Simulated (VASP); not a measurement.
# HF in VASP: a series of runs

Runs on HF. Level: PBE+D3(BJ). Tasks: single point.

All numbers are computed with VASP 6.6.1; they aren't measurements. Logs are shortened: lines on timing, memory, paths and dates and some standing lists are left out, and cuts for length are marked.

## (1) The cell of the first run

The cell holds a disordered packing, 20 atoms: a = 5.988 Å, b = 5.405 Å, c = 5.598 Å, α = 92.87°, β = 93.59°, γ = 90.14°.

## (2) Single point, PBE+D3(BJ)

The input, INCAR:

```
PREC     = Accurate       # precision mode
ENCUT    = 520            # plane-wave cutoff, eV
EDIFF    = 1E-6           # SCF threshold, eV
ISMEAR   = -1             # smearing method
SIGMA    = 0.02           # smearing width, eV
LREAL    = False          # projectors in reciprocal space
LASPH    = True           # aspherical terms in the spheres
NELM     = 120            # most SCF steps
ALGO     = Normal         # electronic algorithm
ISIF     = 2              # what is computed and relaxed
LWAVE    = False          # write WAVECAR
LCHARG   = False          # write CHGCAR
GGA      = PE             # functional
IVDW     = 12             # dispersion correction
NBANDS   = 56             # bands
GGA_COMPAT= False
```

The input, KPOINTS:

```
Automatic mesh
0
Gamma
  1 1 1
```

The input, POSCAR:

```
HF
1.0
    5.9855920000     -0.0093170000     -0.1811520000
   -0.0093170000      5.4033900000     -0.1378670000
   -0.1811520000     -0.1378670000      5.5934540000
F H
10 10
Direct
   -0.0065688472      0.4531602427      0.2586748516
    0.6147072702      0.7546545429      0.8730557915
    0.3353440997      0.5366696064      0.0305423595
    0.8287389421      0.0585227628      0.2690995715
   -0.0304235986      0.9328216036      0.7629264530
    0.3417696383      0.4359943600      0.5190748843
    0.2706966768     -0.0573074366      0.3185932056
    0.2513125433      0.1628543154      0.8343106077
    0.7316188113      0.6895912482      0.4512607215
    0.6463332540      0.1539679788      0.5804663210
   -0.1100536832      0.5283194953      0.3673224771
    0.6463310775      0.7438680568      0.7013088916
    0.4600924362      0.6233556871     -0.0330230939
    0.9116918603     -0.0302159081      0.1446135120
    0.0394664652      1.1004486539      0.7876108365
    0.4039405613      0.5609887701      0.4393915601
    0.2138804082      0.0554497830      0.2301063992
    0.2899845679      0.3324207355      0.9226072359
    0.7680273232      0.8550457905      0.4075678970
    0.5198381326      0.2637133109      0.6071252361
```

Potentials or basis: VASP PAW PBE potentials, release 64 (F, H).

Run with:

```bash
$ cat potpaw_PBE.64/F/POTCAR potpaw_PBE.64/H/POTCAR > POTCAR
$ mpirun -np 1 vasp_gam > vasp.out
```

OUTCAR:

```text
PREC = Accurate
   ENCUT = 520
   EDIFF = 1E-6
   ISMEAR = -1
   LREAL = False
   LASPH = True
   NELM = 120
   ISIF = 2
   GGA = PE
   IVDW = 12
 IVDW          = 12

 ion  position               nearest neighbor table
   1  0.993  0.453  0.259-  11 0.97
   2  0.615  0.755  0.873-  12 0.99  13 1.32
   3  0.335  0.537  0.031-  13 0.98  18 1.25
   4  0.829  0.059  0.269-  14 0.99
   5  0.970  0.933  0.763-  15 1.00
   6  0.342  0.436  0.519-  16 0.92
   7  0.271  0.943  0.319-  17 0.86
   8  0.251  0.163  0.834-  18 1.04  15 1.32
   9  0.732  0.690  0.451-  19 0.97  11 1.38
  10  0.646  0.154  0.580-  20 0.98
  11  0.890  0.528  0.367-   1 0.97   9 1.38
  12  0.646  0.744  0.701-   2 0.99
  13  0.460  0.623  0.967-   3 0.98   2 1.32
  14  0.912  0.970  0.145-   4 0.99
  15  0.039  0.100  0.788-   5 1.00   8 1.32
  16  0.404  0.561  0.439-   6 0.92
  17  0.214  0.055  0.230-   7 0.86
  18  0.290  0.332  0.923-   8 1.04   3 1.25
  19  0.768  0.855  0.408-   9 0.97
  20  0.520  0.264  0.607-  10 0.98

  LATTYP: Found a triclinic cell.
 ALAT       =     9.8863791681
 B/A-ratio  =     0.6057161851
 C/A-ratio  =     0.5467276223
 COS(alpha) =     0.0025066880
 COS(beta)  =     0.5199060123
 COS(gamma) =     0.6424950501

  Lattice vectors:

 A1 = (   6.1760610000,  -5.2748400000,  -5.6367390000)
 A2 = (   5.9855920000,  -0.0093170000,  -0.1811520000)
 A3 = (   0.0093170000,  -5.4033900000,   0.1378670000)

Analysis of symmetry for initial positions (statically):
=====================================================================
 Subroutine PRICEL returns:
 Original cell was already a primitive cell.

 Routine SETGRP: Setting up the symmetry group for a
 triclinic supercell.

 Subroutine GETGRP returns: Found  1 space group operations
 (whereof  1 operations were pure point group operations)
 out of a pool of  2 trial point group operations.

The static configuration has the point symmetry C_1 .

Analysis of symmetry for dynamics (positions and initial velocities):
=====================================================================
 Subroutine PRICEL returns:
 Original cell was already a primitive cell.

 Routine SETGRP: Setting up the symmetry group for a
 triclinic supercell.

 Subroutine GETGRP returns: Found  1 space group operations
 (whereof  1 operations were pure point group operations)
 out of a pool of  2 trial point group operations.
[... 115 lines left out ...]
   EDIFFG = 0.1E-04   stopping-criterion for IOM
   NSW    =      0    number of steps for IOM
   IBRION =     -1    ionic relax: 0-MD 1-quasi-New 2-CG
   NFREE  =      0    steps in history (QN), initial steepest desc. (CG)
   ISIF   =      2    stress and relaxation
   ISYM   =      2    0-nonsym 1-usesym 2-fastsym
   POTIM  = 0.5000    time-step for ionic-motion
   TEBEG  =    0.0;   TEEND  =   0.0 temperature during run
   PSTRESS=    0.0 pullay stress
   NELECT =      80.0000    total number of electrons
   NUPDOWN=      -1.0000    fix difference up-down
   EMIN   =  10.00;   EMAX   =-10.00  energy-range for DOS
   EFERMI =   0.00;   METHOD = LEGACY
   ISMEAR =    -1;   SIGMA  =   0.02  broadening in eV -4-tet -1-fermi 0-gaus
   EFERMI_NEDOS =   21; number of points for ismear=-14 and -15
   IALGO  =     38    algorithm
   IMIX   =      4    mixing-type and parameters
     AMIX     =   0.40;   BMIX     =  1.00
     AMIX_MAG =   1.60;   BMIX_MAG =  1.00
  volume/ion in A,a.u.               =       9.03        60.94
  Fermi-wavevector in a.u.,A,eV,Ry     =   1.247922  2.358231 21.188490  1.557310
  Thomas-Fermi vector in A             =   2.382032
   LORBIT       =      0    0 simple, 1 ext, 2 COOP (PROOUT), +10 PAW based schemes
   GGA     = PE    functional components
   LHFCALC =     F    Hartree Fock is set to
   AEXX    =    0.0000 exact exchange contribution
   IVDW    =    12    specifies the selected vdW correction
   LEPSILON=     F    determine dielectric tensor
   LRPA    =     F    only Hartree local field effects (RPA)
 non-spin polarized calculation
  energy-cutoff  :      520.00
  volume of cell :      180.61
 maximum number of plane-waves:      2415
 NGX is ok and might be reduce to    48

 number of electron      80.0000007 magnetization

 Free energy of the ion-electron system (eV)
  ---------------------------------------------------
  ext. energy  EPLUGINS =         0.00000000
  ---------------------------------------------------
  free energy    TOTEN  =       -78.80764900 eV

  energy without entropy =      -78.80764900  energy(sigma->0) =      -78.80764900

 E-fermi :  -3.0727     XC(G=0):  -7.9839

 val. band max:       -3.6524173468   @ k =   0.0000   0.0000   0.0000
 cond. band min:       2.3571984999   @ k =   0.0000   0.0000   0.0000
 fundamental gap:      6.0096158467
 Fermi energy:        -3.0726712363

 k-point     1 :       0.0000    0.0000    0.0000
  band No.  band energies     occupation
      1     -27.9406      2.00000
      2     -27.2542      2.00000
      3     -26.9263      2.00000
      4     -26.5349      2.00000
      5     -26.3068      2.00000
      6     -26.2960      2.00000
[... 44 lines left out ...]
     51      10.2396      0.00000
     52      10.5917      0.00000
 [bands above 52 left out]

------------------------ aborting loop because EDIFF is reached ----------------------------------------

 Edisp (eV)   -0.72498

 E8    (eV) :    -0.1471

  FORCE on cell =-STRESS in cart. coord.  units (eV):
  Direction    XX          YY          ZZ          XY          YZ          ZX
  --------------------------------------------------------------------------------------
  -------------------------------------------------------------------------------------
  Total      12.59482    12.16851     7.45155     3.88246    -3.77736    -0.29191
  in kB     111.72512   107.94340    66.10056    34.44022   -33.50794    -2.58949
  external pressure =       95.26 kB  Pullay stress =        0.00 kB

 VOLUME and BASIS-vectors are now :
 -----------------------------------------------------------------------------
  energy-cutoff  :      520.00
  volume of cell :      180.61
      direct lattice vectors                 reciprocal lattice vectors
     5.985592000 -0.009317000 -0.181152000     0.167232751  0.000426816  0.005426592
    -0.009317000  5.403390000 -0.137867000     0.000426816  0.185186553  0.004578286
    -0.181152000 -0.137867000  5.593454000     0.005426592  0.004578286  0.179069003

 POSITION                                       TOTAL-FORCE (eV/Angst)
 -----------------------------------------------------------------------------------
      5.89519      2.40368      1.20445         0.146409      0.306071     -0.341738
      3.51420      3.95160      4.66800         0.183551      0.077757     -0.561557
      1.99670      2.89250      0.03610        -0.650409     -0.159102      1.082180
      4.91120      0.27140      1.34700         0.995898     -1.827148     -1.995165
      5.65659      4.92618      3.96315        -0.991192     -0.469709      0.430368
      1.94760      2.28110      2.78140        -0.537505     -0.620301      1.047327
[... 12 lines left out ...]
      4.51530      4.55680      2.02270         0.412325      1.698051     -0.622792
      2.99910      1.33640      3.26540         0.501991     -0.827175     -0.505250
 -----------------------------------------------------------------------------------
    total drift:                               -0.000774      0.002318     -0.003647

  FREE ENERGIE OF THE ION-ELECTRON SYSTEM (eV)
  ---------------------------------------------------
  free  energy   TOTEN  =       -79.5326291093 eV

  energy  without entropy=      -79.5326291093  energy(sigma->0) =      -79.53262911
```

OSZICAR:

```text
N       E                     dE             d eps       ncg     rms          rms(c)
DAV:   1     0.623724038162E+03    0.62372E+03   -0.52266E+04   128   0.141E+03
DAV:   2    -0.482315312675E+02   -0.67196E+03   -0.65693E+03   144   0.361E+02
DAV:   3    -0.841555012887E+02   -0.35924E+02   -0.35782E+02   136   0.837E+01
DAV:   4    -0.845063359320E+02   -0.35083E+00   -0.35075E+00   136   0.943E+00
DAV:   5    -0.845091356026E+02   -0.27997E-02   -0.27995E-02   136   0.818E-01    0.158E+01
DAV:   6    -0.788948934702E+02    0.56142E+01   -0.16646E+01   128   0.215E+01    0.613E+00
DAV:   7    -0.788231298088E+02    0.71764E-01   -0.93891E-01   136   0.526E+00    0.380E+00
DAV:   8    -0.788125934250E+02    0.10536E-01   -0.21524E-01   136   0.283E+00    0.728E-01
DAV:   9    -0.788063110527E+02    0.62824E-02   -0.27165E-02   136   0.123E+00    0.291E-01
DAV:  10    -0.788075941095E+02   -0.12831E-02   -0.15052E-02   128   0.749E-01    0.169E-01
DAV:  11    -0.788075926691E+02    0.14404E-05   -0.13253E-03   136   0.261E-01    0.559E-02
DAV:  12    -0.788076498363E+02   -0.57167E-04   -0.39596E-04   128   0.113E-01    0.171E-02
DAV:  13    -0.788076483255E+02    0.15108E-05   -0.21027E-05   136   0.387E-02    0.803E-03
DAV:  14    -0.788076489957E+02   -0.67024E-06   -0.80510E-06   128   0.179E-02
   1 F= -.79532629E+02 E0= -.79532629E+02  d E =-.308957E-12
```

Wall time 28 s (1 thread of Intel Xeon 8259CL, shared host); peak memory 0.25 GiB.

What came out:

| Item | Value |
| --- | --- |
| Free energy | -79.5326 eV |
| Pressure | 9.5 GPa |
| Largest force | 6.053 eV/Å |
| Dispersion energy per atom | -0.036 eV |

Forces on the atoms (eV/Å):
```
F    0.146  0.306 -0.342
F    0.184  0.078 -0.562
F   -0.650 -0.159  1.082
F    0.996 -1.827 -1.995
F   -0.991 -0.470  0.430
F   -0.538 -0.620  1.047
F    2.229 -4.494  3.386
F    1.589  1.528  0.954
F   -1.598 -0.968  1.048
F   -0.969  0.962  1.266
H    0.743 -0.638 -0.601
H    0.182  0.170  0.946
H    0.574  0.587 -0.692
H   -1.007  0.725  0.443
H   -0.055 -1.287 -0.375
H    0.349  1.245 -1.169
H   -1.919  4.530 -3.338
H   -0.179 -0.538 -0.402
H    0.412  1.698 -0.623
H    0.502 -0.827 -0.505
```

Stress tensor (GPa, compression positive):
```
11.17  3.44 -0.26
 3.44 10.79 -3.35
-0.26 -3.35  6.61
```

Caveat: the k points lie up to 1.16 Å⁻¹ apart, too coarse for converged energies, forces and pressures; the atoms stand as in a frame of molecular dynamics.

## (3) Single point, PBE+D3(BJ)

This run uses another cell than the first one, of 10.21 Å³/atom.

The input, INCAR:

```
SYSTEM = HF
PREC = Accurate
ENCUT = 520
EDIFF = 1E-6
ISMEAR = -1
SIGMA = 0.02
LREAL = .False.
LASPH = .True.
NELM = 120
ALGO = Normal
ISIF = 2
LWAVE = .False.
LCHARG = .False.
GGA = PE
IVDW = 12
NBANDS = 56
GGA_COMPAT = .False.
```

The input, KPOINTS:

```
regular mesh
0
Gamma
  1 1 1
  0 0 0
```

The input, POSCAR:

```
HF
1.0
    6.6828510000      0.2748790000     -0.3013590000
    0.2748790000      5.5179080000     -0.0281070000
   -0.3013590000     -0.0281070000      5.5608840000
F H
10 10
Direct
   -0.0206771227      0.4745202109      0.2268175532
    0.6158165842      0.7520884264      0.8549397577
    0.3261544339      0.6209249037      0.0554843277
    0.7984689095     -0.0109433857      0.1706955596
    0.0272597467      0.7889940874      0.7467861633
    0.2954012625      0.5759769172      0.5261053480
    0.1952507472     -0.0331278823      0.3690797083
    0.3175036255      0.1637793578      0.8430109172
    0.6445895234      0.6809303176      0.4445501403
    0.6517002556      0.2530667868      0.6061821620
   -0.1215216792      0.3854914372      0.2526960383
    0.6428016869      0.6979670084      0.7048217212
    0.4131984176      0.7109901220     -0.0442007312
    0.9232225051     -0.0770324906      0.1784709515
    0.0888488088      0.9326033438      0.7095073500
    0.1933611721      0.4772086908      0.4747777573
    0.2352528047     -0.2146251007      0.3410002946
    0.3143365003      0.3162855625      0.9371024412
    0.6822326260      0.8168739446      0.3368091868
    0.5116481832      0.2493146029      0.6523778001
```

Potentials or basis: VASP PAW PBE potentials, release 64 (F, H).

Run with:

```bash
$ cat potpaw_PBE.64/F/POTCAR potpaw_PBE.64/H/POTCAR > POTCAR
$ mpirun -np 1 vasp_gam > vasp.out
```

OUTCAR:

```text
SYSTEM = HF
   PREC = Accurate
   ENCUT = 520
   EDIFF = 1E-6
   ISMEAR = -1
   LREAL = .False.
   LASPH = .True.
   NELM = 120
   ISIF = 2
   GGA = PE
   IVDW = 12
 IVDW          = 12

 ion  position               nearest neighbor table
   1  0.979  0.475  0.227-  11 0.89
   2  0.616  0.752  0.855-  12 0.91
   3  0.326  0.621  0.055-  13 1.01
   4  0.798  0.989  0.171-  14 0.88
   5  0.027  0.789  0.747-  15 0.96
[... 288 lines left out ...]
  -------------------------------------------------------------------------------------
  Total       5.45920    -0.85616     4.93981    -1.90085     0.89901     0.88033
  in kB      42.84660    -6.71956    38.77013   -14.91883     7.05587     6.90932
  external pressure =       24.97 kB  Pullay stress =        0.00 kB

 VOLUME and BASIS-vectors are now :
 -----------------------------------------------------------------------------
  energy-cutoff  :      520.00
  volume of cell :      204.14
      direct lattice vectors                 reciprocal lattice vectors
     6.682851000  0.274879000 -0.301359000     0.150308646 -0.007446445  0.008107985
     0.274879000  5.517908000 -0.028107000    -0.007446445  0.181601674  0.000514347
    -0.301359000 -0.028107000  5.560884000     0.008107985  0.000514347  0.180269517

 POSITION                                       TOTAL-FORCE (eV/Angst)
 -----------------------------------------------------------------------------------
      6.60675      2.88118      0.95284         2.755890      1.713288     -0.547575
      4.06450      4.29520      4.54750        -1.240496      0.823278      3.371323
      2.33360      3.51430      0.19280         0.907513      0.293179     -0.788795
      5.55648      5.67221      0.68079        -4.782362      1.997749      0.450908
      0.17400      4.34010      4.12240        -0.163752      0.994853      0.063932
      1.97390      3.24460      2.82040         0.807775     -0.548292      0.203480
[... 12 lines left out ...]
      4.68230      4.68550      1.64440        -0.401412     -1.498772      1.493231
      3.29120      1.49800      3.46660         2.023188     -0.111715     -0.514962
 -----------------------------------------------------------------------------------
    total drift:                               -0.005063      0.003816     -0.001997

  FREE ENERGIE OF THE ION-ELECTRON SYSTEM (eV)
  ---------------------------------------------------
  free  energy   TOTEN  =       -80.7289801424 eV

  energy  without entropy=      -80.7289801424  energy(sigma->0) =      -80.72898014
```

stdout:

```text
POSCAR found type information on POSCAR F H
 POSCAR found :  2 types and      20 ions
 scaLAPACK will be used
 -----------------------------------------------------------------------------
|                                                                             |
|                                                                             |
|     You have a (more or less) 'large supercell' and for larger cells it     |
|     might be more efficient to use real-space projection operators.         |
|     Therefore, try LREAL= Auto in the INCAR file.                           |
|     Mind: For very accurate calculation, you might also keep the            |
|     reciprocal projection scheme (i.e. LREAL=.FALSE.).                      |
|                                                                             |
 -----------------------------------------------------------------------------

 LDA part: xc-table for (Slater+PW92), standard interpolation
 POSCAR, INCAR and KPOINTS ok, starting setup
 FFT: planning ... GRIDC
 FFT: planning ... GRID_SOFT
 FFT: planning ... GRID
 WAVECAR not read
 entering main loop
```

It took 42 s on 1 thread of Intel Xeon 8259CL, shared host; peak memory 0.26 GiB.

What came out:

* Free energy: -80.7290 eV
* Pressure: 2.5 GPa
* Largest force: 5.202 eV/Å
* Dispersion energy per atom: -0.032 eV

Forces on the atoms (eV/Å):
```
F    2.756  1.713 -0.548
F   -1.240  0.823  3.371
F    0.908  0.293 -0.789
F   -4.782  1.998  0.451
F   -0.164  0.995  0.064
F    0.808 -0.548  0.203
F   -0.015 -1.382 -0.977
F    0.080  1.293  0.462
F    1.019  1.804 -2.495
F   -1.938 -0.360  0.699
H   -2.750 -1.919  0.701
H    0.636 -0.671 -2.841
H   -0.347 -0.925  0.688
H    4.770 -1.798 -0.017
H   -0.317 -0.720  0.056
H   -0.895 -0.549 -0.265
H   -0.029  2.242  0.671
H   -0.121 -0.679 -0.412
H   -0.401 -1.499  1.493
H    2.023 -0.112 -0.515
```

Stress tensor (GPa, compression positive):
```
 4.28 -1.49  0.69
-1.49 -0.67  0.71
 0.69  0.71  3.88
```

Caveat: the k points lie up to 1.14 Å⁻¹ apart, too coarse for converged energies, forces and pressures; the atoms stand as in a frame of molecular dynamics.

[end of part 1 of 3]
